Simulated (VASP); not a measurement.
# Al6W (P4mm) in VASP: single point with PBE

Aim: the single point of Al6W with PBE.

Program: VASP 6.6.1. These are calculated values, not measurements. Logs are shortened: lines on timing, memory, paths and dates and some standing lists are left out, and cuts for length are marked.

**1. The cell of the first run**

Symmetry: P4mm, No. 99, tetragonal system. Conventional cell: a = 5.707 Å, b = 5.707 Å, c = 4.718 Å, α = 90.00°, β = 90.00°, γ = 90.00°. Within 3.5 Å of Al (site symmetry 2mm) lie 4 Al at 2.63 Å and 2 W at 3.21 Å. Al (site symmetry m) has 6 Al at 2.33 to 3.38 Å and 2 W at 3.20 Å within 3.4 Å. W (site symmetry 4mm) has 16 Al at 3.20 to 4.32 Å within 4.4 Å.

The cell was generated, and may not be a known phase.

**2. Single point, PBE**

Input file INCAR:

```
PREC = Accurate ; ENCUT = 500
EDIFF = 1E-6 ; ISMEAR = 0
SIGMA = 0.2 ; LREAL = False
LASPH = True ; NELM = 120
ALGO = Normal ; ISIF = 2
LWAVE = False ; LCHARG = False
GGA = PE ; NBANDS = 25
GGA_COMPAT = False
```

Input file KPOINTS:

```
regular mesh
0
Gamma
  3 3 4
```

Input file POSCAR:

```
Al6W
1.0
    5.7071917402      0.0000000000      0.0000000000
    0.0000000000      5.7071917402      0.0000000000
    0.0000000000      0.0000000000      4.7178560049
Al W
6 1
Direct
    0.5000000000      0.0000000000      0.5907255667
    0.0000000000      0.5000000000      0.5907255667
    0.7037113826      0.0000000000      0.0896826035
    0.2962886174      0.0000000000      0.0896826035
    0.0000000000      0.7037113826      0.0896826035
    0.0000000000      0.2962886174      0.0896826035
    0.5000000000      0.5000000000     -0.0968233875
```

Potentials or basis: VASP PAW PBE potentials, release 64 (Al, W_sv).

Run with:

```console
$ cat potpaw_PBE.64/Al/POTCAR potpaw_PBE.64/W_sv/POTCAR > POTCAR
$ mpirun -np 1 vasp_std > vasp.out
```

OUTCAR:

```text
PREC = Accurate
   ENCUT = 500
   EDIFF = 1E-6
   ISMEAR = 0
   LREAL = False
   LASPH = True
   NELM = 120
   ISIF = 2
   GGA = PE

 ion  position               nearest neighbor table
   1  0.500  0.000  0.591-   3 2.63   4 2.63   3 2.63   4 2.63   7 3.21   7 3.21
   2  0.000  0.500  0.591-   5 2.63   6 2.63   5 2.63   6 2.63   7 3.21   7 3.21
   3  0.704  0.000  0.090-   4 2.33   5 2.39   6 2.39   1 2.63   1 2.63   7 3.20   7 3.20
   4  0.296  0.000  0.090-   3 2.33   5 2.39   6 2.39   1 2.63   1 2.63   7 3.20   7 3.20
   5  0.000  0.704  0.090-   6 2.33   4 2.39   3 2.39   2 2.63   2 2.63   7 3.20   7 3.20
   6  0.000  0.296  0.090-   5 2.33   4 2.39   3 2.39   2 2.63   2 2.63   7 3.20   7 3.20
   7  0.500  0.500  0.903-   3 3.20   4 3.20   5 3.20   6 3.20   3 3.20   4 3.20   5 3.20   6 3.20
                             2 3.21   2 3.21   1 3.21   1 3.21

  LATTYP: Found a simple tetragonal cell.
 ALAT       =     5.7071917402
 C/A-ratio  =     0.8266510430

  Lattice vectors:

 A1 = (   5.7071917402,   0.0000000000,   0.0000000000)
 A2 = (   0.0000000000,   5.7071917402,   0.0000000000)
 A3 = (   0.0000000000,   0.0000000000,   4.7178560049)

Analysis of symmetry for initial positions (statically):
=====================================================================
 Subroutine PRICEL returns:
 Original cell was already a primitive cell.

 Routine SETGRP: Setting up the symmetry group for a
 simple tetragonal supercell.

 Subroutine GETGRP returns: Found  8 space group operations
 (whereof  8 operations were pure point group operations)
 out of a pool of 16 trial point group operations.

The static configuration has the point symmetry C_4v.

Analysis of symmetry for dynamics (positions and initial velocities):
=====================================================================
 Subroutine PRICEL returns:
 Original cell was already a primitive cell.

 Routine SETGRP: Setting up the symmetry group for a
 simple tetragonal supercell.

 Subroutine GETGRP returns: Found  8 space group operations
 (whereof  8 operations were pure point group operations)
 out of a pool of 16 trial point group operations.

The dynamic configuration has the point symmetry C_4v.

 Subroutine INISYM returns: Found  8 space group operations
 (whereof  8 operations are pure point group operations),
 and found     1 'primitive' translations

----------------------------------------------------------------------------------------

                                     Primitive cell

  volume of cell :     153.6702

  direct lattice vectors                    reciprocal lattice vectors
     5.707191740  0.000000000  0.000000000     0.175217523  0.000000000  0.000000000
     0.000000000  5.707191740  0.000000000     0.000000000  0.175217523  0.000000000
     0.000000000  0.000000000  4.717856005     0.000000000  0.000000000  0.211960687

  length of vectors
     5.707191740  5.707191740  4.717856005     0.175217523  0.175217523  0.211960687

  position of ions in fractional coordinates (direct lattice)
     0.500000000  0.000000000  0.590725567
     0.000000000  0.500000000  0.590725567
     0.703711383  0.000000000  0.089682604
     0.296288617  0.000000000  0.089682604
     0.000000000  0.703711383  0.089682604
     0.000000000  0.296288617  0.089682604
     0.500000000  0.500000000  0.903176612

  ion indices of the primitive-cell ions
   primitive index   ion index
                 1           1
                 2           2
                 3           3
                 4           4
                 5           5
                 6           6
                 7           7

----------------------------------------------------------------------------------------

 KPOINTS: regular mesh

Automatic generation of k-mesh.
 Grid dimensions read from file:
 generate k-points for:    3    3    4

 Generating k-lattice:

  Cartesian coordinates                     Fractional coordinates (reciprocal lattice)
     0.058405841  0.000000000  0.000000000     0.333333333  0.000000000  0.000000000
     0.000000000  0.058405841  0.000000000     0.000000000  0.333333333  0.000000000
     0.000000000  0.000000000  0.052990172     0.000000000  0.000000000  0.250000000

  Length of vectors
     0.058405841  0.058405841  0.052990172

  Shift w.r.t. Gamma in fractional coordinates (k-lattice)
     0.000000000  0.000000000  0.000000000

 Subroutine IBZKPT returns following result:
 ===========================================

 Found      9 irreducible k-points:

 Following reciprocal coordinates:
            Coordinates               Weight
  0.000000  0.000000  0.000000      1.000000
  0.333333  0.000000  0.000000      4.000000
  0.333333  0.333333  0.000000      4.000000
  0.000000  0.000000  0.250000      2.000000
  0.333333  0.000000  0.250000      8.000000
  0.333333  0.333333  0.250000      8.000000
  0.000000  0.000000  0.500000      1.000000
  0.333333  0.000000  0.500000      4.000000
  0.333333  0.333333  0.500000      4.000000
   k-points           NKPTS =      9   k-points in BZ     NKDIM =      9   number of bands    NBANDS=     25
   number of dos      NEDOS =    301   number of ions     NIONS =      7
   total plane-waves  NPLWV =  63504
   dimension x,y,z NGX =    42 NGY =   42 NGZ =   36
   dimension x,y,z NGXF=    84 NGYF=   84 NGZF=   72
   ions per type =               6   1
   NGX,Y,Z   is equivalent  to a cutoff of  12.23, 12.23, 12.69 a.u.
   NGXF,Y,Z  is equivalent  to a cutoff of  24.47, 24.47, 25.37 a.u.
 SYSTEM =  unknown system
   PREC   = accura    normal or accurate (medium, high low for compatibility)
   ISTART =      0    job   : 0-new  1-cont  2-samecut
   ICHARG =      2    charge: 1-file 2-atom 10-const
   ISPIN  =      1    spin polarized calculation?
   LNONCOLLINEAR =      F non collinear calculations
   LSORBIT =      F    spin-orbit coupling
   LASPH  =      T    aspherical Exc in radial PAW
   ENCUT  =  500.0 eV  36.75 Ry    6.06 a.u.  10.41 10.41  8.60*2*pi/ulx,y,z
   NELM   =    120;   NELMIN=  2; NELMDL= -5     # of ELM steps
   EDIFF  = 0.1E-05   stopping-criterion for ELM
   LREAL  =      F    real-space projection
   EDIFFG = 0.1E-04   stopping-criterion for IOM
   NSW    =      0    number of steps for IOM
   IBRION =     -1    ionic relax: 0-MD 1-quasi-New 2-CG
   NFREE  =      0    steps in history (QN), initial steepest desc. (CG)
   ISIF   =      2    stress and relaxation
   ISYM   =      2    0-nonsym 1-usesym 2-fastsym
   POTIM  = 0.5000    time-step for ionic-motion
   TEBEG  =    0.0;   TEEND  =   0.0 temperature during run
   PSTRESS=    0.0 pullay stress
   NELECT =      32.0000    total number of electrons
   NUPDOWN=      -1.0000    fix difference up-down
   EMIN   =  10.00;   EMAX   =-10.00  energy-range for DOS
   EFERMI =   0.00;   METHOD = LEGACY
   ISMEAR =     0;   SIGMA  =   0.20  broadening in eV -4-tet -1-fermi 0-gaus
   EFERMI_NEDOS =   21; number of points for ismear=-14 and -15
   IALGO  =     38    algorithm
   IMIX   =      4    mixing-type and parameters
     AMIX     =   0.40;   BMIX     =  1.00
     AMIX_MAG =   1.60;   BMIX_MAG =  1.00
  volume/ion in A,a.u.               =      21.95       148.15
  Fermi-wavevector in a.u.,A,eV,Ry     =   0.970350  1.833695 12.810954  0.941579
  Thomas-Fermi vector in A             =   2.100478
   LORBIT       =      0    0 simple, 1 ext, 2 COOP (PROOUT), +10 PAW based schemes
   GGA     = PE    functional components
   LHFCALC =     F    Hartree Fock is set to
   AEXX    =    0.0000 exact exchange contribution
   IVDW    =     0    specifies the selected vdW correction
   LEPSILON=     F    determine dielectric tensor
   LRPA    =     F    only Hartree local field effects (RPA)
 non-spin polarized calculation
 Gauss-broadening in eV      SIGMA  =   0.20
  energy-cutoff  :      500.00
  volume of cell :      153.67
 maximum number of plane-waves:      3919
 NGX is ok and might be reduce to    42

 number of electron      32.0000003 magnetization

 Free energy of the ion-electron system (eV)
  ---------------------------------------------------
  ext. energy  EPLUGINS =         0.00000000
  ---------------------------------------------------
  free energy    TOTEN  =       -27.75052556 eV

  energy without entropy =      -27.61572571  energy(sigma->0) =      -27.68312564

 E-fermi :   5.0738     XC(G=0):  -9.3467

 val. band max:        5.0439621642   @ k =   0.3333   0.0000   0.0000
 cond. band min:       5.0804693956   @ k =   0.3333   0.3333   0.2500
 fundamental gap:      0.0365072314
 Fermi energy:         5.0738330566

 k-point     1 :       0.0000    0.0000    0.0000
  band No.  band energies     occupation
      1     -69.3466      2.00000
      2     -33.4732      2.00000
      3     -33.4732      2.00000
      4     -33.3858      2.00000
      5      -4.4292      2.00000
      6      -1.7712      2.00000
[... 17 lines left out ...]
     24       7.5785      0.00000
     25       8.3630      0.00000

 k-point     2 :       0.3333    0.0000    0.0000
  band No.  band energies     occupation
      1     -69.3466      2.00000
      2     -33.4733      2.00000
      3     -33.4732      2.00000
      4     -33.3858      2.00000
      5      -3.9654      2.00000
      6      -2.6361      2.00000
[... 17 lines left out ...]
     24       8.0800      0.00000
     25       8.6286      0.00000

 k-point     3 :       0.3333    0.3333    0.0000
  band No.  band energies     occupation
      1     -69.3466      2.00000
      2     -33.4733      2.00000
      3     -33.4733      2.00000
      4     -33.3858      2.00000
      5      -3.5202      2.00000
      6      -2.5910      2.00000
[... 132 lines left out ...]
 k-point     8 :       0.3333    0.0000    0.5000
  band No.  band energies     occupation
      1     -69.3466      2.00000
      2     -33.4733      2.00000
      3     -33.4732      2.00000
      4     -33.3868      2.00000
      5      -3.2095      2.00000
      6      -1.7761      2.00000
[... 17 lines left out ...]
     24       9.1283      0.00000
     25       9.7630      0.00000

 k-point     9 :       0.3333    0.3333    0.5000
  band No.  band energies     occupation
      1     -69.3466      2.00000
      2     -33.4733      2.00000
      3     -33.4733      2.00000
      4     -33.3868      2.00000
      5      -2.7604      2.00000
      6      -1.6607      2.00000
[... 17 lines left out ...]
     24       9.1431      0.00000
     25       9.6290      0.00000

------------------------ aborting loop because EDIFF is reached ----------------------------------------

  FORCE on cell =-STRESS in cart. coord.  units (eV):
  Direction    XX          YY          ZZ          XY          YZ          ZX
  --------------------------------------------------------------------------------------
  -------------------------------------------------------------------------------------
  Total        0.0227969      0.0227969      0.0241583      0.0000000      0.0000000      0.0000000
  in kB        0.2376823      0.2376823      0.2518763      0.0000000      0.0000000      0.0000000
  external PRESSURE =       0.2424136 kB  Pullay stress =       0.0000000 kB

 VOLUME and BASIS-vectors are now :
 -----------------------------------------------------------------------------
  energy-cutoff  :      500.00
  volume of cell :      153.67
      direct lattice vectors                 reciprocal lattice vectors
     5.707191740  0.000000000  0.000000000     0.175217523  0.000000000  0.000000000
     0.000000000  5.707191740  0.000000000     0.000000000  0.175217523  0.000000000
     0.000000000  0.000000000  4.717856005     0.000000000  0.000000000  0.211960687

 POSITION                                       TOTAL-FORCE (eV/Angst)
 -----------------------------------------------------------------------------------
      2.85360      0.00000      2.78696         0.000000      0.000000     -0.013156
      0.00000      2.85360      2.78696        -0.000000      0.000000     -0.013156
      4.01622      0.00000      0.42311        -0.047292      0.000000      0.003535
      1.69098      0.00000      0.42311         0.047292      0.000000      0.003535
      0.00000      4.01622      0.42311         0.000000     -0.047292      0.003535
      0.00000      1.69098      0.42311        -0.000000      0.047292      0.003535
      2.85360      2.85360      4.26106        -0.000000      0.000000      0.012174
 -----------------------------------------------------------------------------------
    total drift:                                0.000000      0.000000     -0.000304

  FREE ENERGIE OF THE ION-ELECTRON SYSTEM (eV)
  ---------------------------------------------------
  free  energy   TOTEN  =       -27.7505255644 eV

  energy  without entropy=      -27.6157257128  energy(sigma->0) =      -27.68312564
```

Wall time 25 s (1 thread of Intel Xeon 8481C, shared host); peak memory 0.25 GiB.

Results:

```
Free energy            : -27.7505 eV
Pressure               : 0.0 GPa
Largest force          : 0.047 eV/Å
Band gap on the k mesh : zero (bands 16 and 17 overlap by 0.47 eV)
```

Forces on the atoms (eV/Å):
```
Al   0.000  0.000 -0.013
Al   0.000  0.000 -0.013
Al  -0.047  0.000  0.004
Al   0.047  0.000  0.004
Al   0.000 -0.047  0.004
Al   0.000  0.047  0.004
W    0.000  0.000  0.012
```

Levels at points of the mesh, in eV from the Fermi level:
```csv
k point,band 14,band 15,band 16,band 17,band 18,band 19
"(0.00, 0.00, 0.00)",-0.56,-0.56,-0.44,0.32,0.32,0.77
"(0.00, 0.00, 0.50)",-1.64,0.19,0.19,0.36,0.93,1.12
```

Caveat: the k points lie up to 0.37 Å⁻¹ apart; spin-orbit coupling is left out, which moves the levels of the heavy elements.

The gap in the log of VASP goes by the Fermi energy; the results here count the filled bands.